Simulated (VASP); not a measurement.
Write the native input for VASP 6.6.1 that does the following.

```yaml
Task: single point
Functional: RPBE
Potentials_or_basis: VASP PAW PBE potentials, release 64 (Mg, Sn_d, N)
Cutoff: 600 eV
k_mesh: 3 × 3 × 2
Occupations: gaussian, width 0.01 eV
Spin: no spin polarisation
Dipole_correction: no
Further_INCAR_settings: ALGO = Normal; EDIFF = 1e-06; NBANDS = 28
```

The structure of MgSn2N2 lies in POSCAR:

```
MgSn2N2
1.0
    3.2820951753      0.0000000000      0.0000000000
    0.0000000000      3.2820951753      0.0000000000
    0.0000000000      0.0000000000      8.6037094826
Mg Sn N
1 2 2
Direct
    0.5000000000      0.5000000000      0.0000000000
    0.0000000000      0.0000000000      0.7045962110
    0.0000000000      0.0000000000      0.2954037890
    0.0000000000      0.5000000000      0.1444167371
    0.5000000000      0.0000000000      0.8555832629
```

One way to write it, as run:

INCAR

```
  PREC = Accurate
  ENCUT = 600
  EDIFF = 1E-6
  ISMEAR = 0
  SIGMA = 0.01
  LREAL = False
  LASPH = True
  NELM = 120
  ALGO = Normal
  ISIF = 2
  LWAVE = False
  LCHARG = False
  GGA = RP
  NBANDS = 28
  GGA_COMPAT = False
```

KPOINTS

```
regular mesh
0
Gamma
  3 3 2
```

Potentials or basis: VASP PAW PBE potentials, release 64 (Mg, Sn_d, N).

Run with:

```sh
$ cat potpaw_PBE.64/Mg/POTCAR potpaw_PBE.64/Sn_d/POTCAR potpaw_PBE.64/N/POTCAR > POTCAR
$ mpirun -np 1 vasp_std > vasp.out
```

It gave:

The pressure is 6.0 GPa, the largest force is 0.054 eV/Å and the band gap on the k mesh is 0.85 eV (least direct gap 1.02 eV).

Caveat: the k points lie up to 0.64 Å⁻¹ apart; the PAW data sets were made with another functional, which shifts forces and pressure a little; spin-orbit coupling is left out, which moves the levels of the heavy elements.

Run time: 18 s on 1 thread of Intel Xeon 8481C (shared host), peak memory 0.23 GiB.
